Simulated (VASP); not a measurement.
Wanted: the native input for a VASP 6.6.1 run.

| Quantity | Value |
| --- | --- |
| Task | single point |
| Functional | PBE |
| Potentials or basis | VASP PAW PBE potentials, release 64 (La, Co_sv, Fe_sv, C) |
| Cutoff | 600 eV |
| k mesh | 5 × 5 × 5 |
| Occupations | gaussian, width 0.0121 eV |
| Spin | no spin polarisation |
| Dipole correction | no |
| Further INCAR settings | ALGO = Normal; EDIFF = 1e-06; NBANDS = 47 |

The structure of La2FeCo2C lies in POSCAR:

```
La2FeCo2C
1.0
   -2.0373046845      2.9738106578      4.4727542873
    4.0746093690      0.0000000000      0.0000000000
    2.0373046845      2.9738106578     -4.4727542873
La Co Fe C
2 2 1 1
Direct
    0.3065386189      0.8065386189      0.6934613811
    0.6934613811      0.1934613811      0.3065386189
    0.7964673145      0.5000000000      0.7964673145
    0.2035326855      0.5000000000      0.2035326855
    0.0000000000      0.0000000000      0.0000000000
    0.5000000000      0.5000000000      0.5000000000
```

These files were run (other wordings do the same):

INCAR

```
PREC = Accurate
ENCUT = 600
EDIFF = 1E-6
ISMEAR = 0
SIGMA = 0.0121
LREAL = False
LASPH = True
NELM = 200
ALGO = Normal
ISIF = 2
LWAVE = False
LCHARG = False
GGA = PE
NBANDS = 47
GGA_COMPAT = False
LMAXMIX = 6
```

KPOINTS

```
Automatic mesh
0
Gamma
  5 5 5
```

Potentials or basis: VASP PAW PBE potentials, release 64 (La, Co_sv, Fe_sv, C).

Command:

```sh
$ cat potpaw_PBE.64/La/POTCAR potpaw_PBE.64/Co_sv/POTCAR potpaw_PBE.64/Fe_sv/POTCAR potpaw_PBE.64/C/POTCAR > POTCAR
$ mpirun -np 1 vasp_std > vasp.out
```

Results of the run:

The pressure is -1.2 GPa. The largest force is 0.025 eV/Å and the band gap on the k mesh is zero (bands 38 and 39 overlap by 0.30 eV).

Caveat: spin-orbit coupling is left out, which moves the levels of the heavy elements; the run has no spin polarisation.

Wall time 6.4 min on 1 thread of Intel(R) Xeon(R) Platinum 8259CL CPU @ 2.50GHz (Skylake/Cascade Lake) (shared host), peak memory 0.4 GiB.
